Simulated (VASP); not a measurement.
Wanted: the native input for a VASP 6.6.1 run.

```
Task                   : single point
Functional             : PBE
Potentials or basis    : VASP PAW PBE potentials, release 64 (Ni)
Cutoff                 : 520 eV
k mesh                 : 12 × 12 × 12
Occupations            : fermi-dirac, width 0.1 eV
Spin                   : no spin polarisation
Hubbard terms          : Ni d U = 6.2 eV
Dipole correction      : no
Further INCAR settings : ALGO = Normal; EDIFF = 1e-06; NBANDS = 17
```

The structure of Ni lies in POSCAR:

```
Ni
1.0
    3.5456000000      1.7728000000      1.7728000000
    1.7728000000      3.5456000000      1.7728000000
    1.7728000000      1.7728000000      3.5456000000
Ni
2
Direct
    0.0000000000      0.0000000000      0.0000000000
    0.5000000000      0.5000000000      0.5000000000
```

One way to write it, as run:

INCAR

```
SYSTEM = Ni
PREC     = Accurate       ! precision mode
ENCUT    = 520            ! plane-wave cutoff, eV
EDIFF    = 1E-6           ! SCF threshold, eV
ISMEAR   = -1             ! smearing method
SIGMA    = 0.1            ! smearing width, eV
LREAL    = .FALSE.        ! projectors in reciprocal space
LASPH    = .TRUE.         ! aspherical terms in the spheres
NELM     = 150            ! most SCF steps
ALGO     = Normal         ! electronic algorithm
ISIF     = 2              ! what is computed and relaxed
LWAVE    = .FALSE.        ! write WAVECAR
LCHARG   = .TRUE.         ! write CHGCAR
LMAXMIX  = 4              ! l up to which the mixer works
LDAU     = .TRUE.         ! DFT+U
LDAUTYPE = 2            
LDAUL    = 2              ! shell
LDAUU    = 6.2            ! U, eV
LDAUJ    = 0            
LDAUPRINT= 1            
GGA      = PE             ! functional
LELF     = .TRUE.         ! ELF
LVHAR    = .TRUE.       
NBANDS   = 17             ! bands
```

KPOINTS

```
Automatic mesh
0
G
  12 12 12
  0 0 0
```

Potentials or basis: VASP PAW PBE potentials, release 64 (Ni).

Run with:

```sh
$ cat potpaw_PBE.64/Ni/POTCAR > POTCAR
$ mpirun -np 1 vasp_std > vasp.out
```

It gave:

```json
{
 "Pressure": "-17.7 GPa",
 "Band gap on the k mesh": "zero (bands 10 and 11 overlap by 1.12 eV)"
}
```

Caveat: the cell stands under tension; the run has no spin polarisation; U without spin polarisation on a metal has little footing; the U is typed as a test and isn't derived for this compound.

It took 2.5 min on 1 thread of Intel Xeon 8259CL, on a shared host, peak memory 0.21 GiB.
